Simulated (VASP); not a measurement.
Runs of VASP 6.6.1 on Pm. The structure is that of space group Im-3m (No. 229), or close to it. The cells are those of the table. This isn't the form of Pm at room conditions, which is double hcp.

| cell | k mesh | gap on the mesh (eV) | pressure (GPa) | moment (μB) |
| --- | --- | --- | --- | --- |
| a = 3.580 Å, angles 109.5°, 1 atom | 8 × 8 × 8 | none | 0.1 | 4.88 |
| a = 3.638 Å, angles 109.5°, 1 atom | 8 × 8 × 8 | none | -1.1 | 4.96 |
| a = 3.778 Å, angles 109.5°, 1 atom | 8 × 8 × 8 | none | -3.6 | 4.96 |
| a = 3.966 Å, angles 109.5°, 1 atom | 8 × 8 × 8 | none | (b) | (a) |
| a = 3.521 Å, angles 109.5°, 1 atom | 5 × 5 × 5 | none | 1.7 | 4.90 |
| a = 3.521 Å, angles 109.5°, 1 atom | 8 × 8 × 8 | none | (c) | 4.85 |

Alike in all rows: task single point; level PBE+U; potentials or basis VASP PAW PBE potentials, release 64 (Pm); spin collinear, ferromagnetic start; Pm f U = 6.0 eV; cutoff (eV) 600; smearing gaussian 0.05 eV.

Q: Estimate the missing entries.

A: (a) 5.08; (b) -5.4; (c) 1.8.

Caveats: some runs use coarse meshes; the magnetic or orbital state may not be the lowest; spin-orbit coupling is left out, which moves the levels of the heavy elements; the U is typed as a test and isn't derived for this compound; the cell stands under tension (at least some runs).

A k mesh can miss the band edges, and the runs leave out spin-orbit coupling on Pm.

A gap of «none» marks levels without a gap at the run's occupations.

Timing: 6 timed runs behind this (PBE+U single point) took 42 s to 2.1 min of wall time each (median 95 s), on one MPI rank of Intel Xeon (Emerald Rapids) or Intel Xeon 8481C. Launch command: `mpirun -np 1 vasp_std > vasp.out`. The hosts were shared with other jobs.
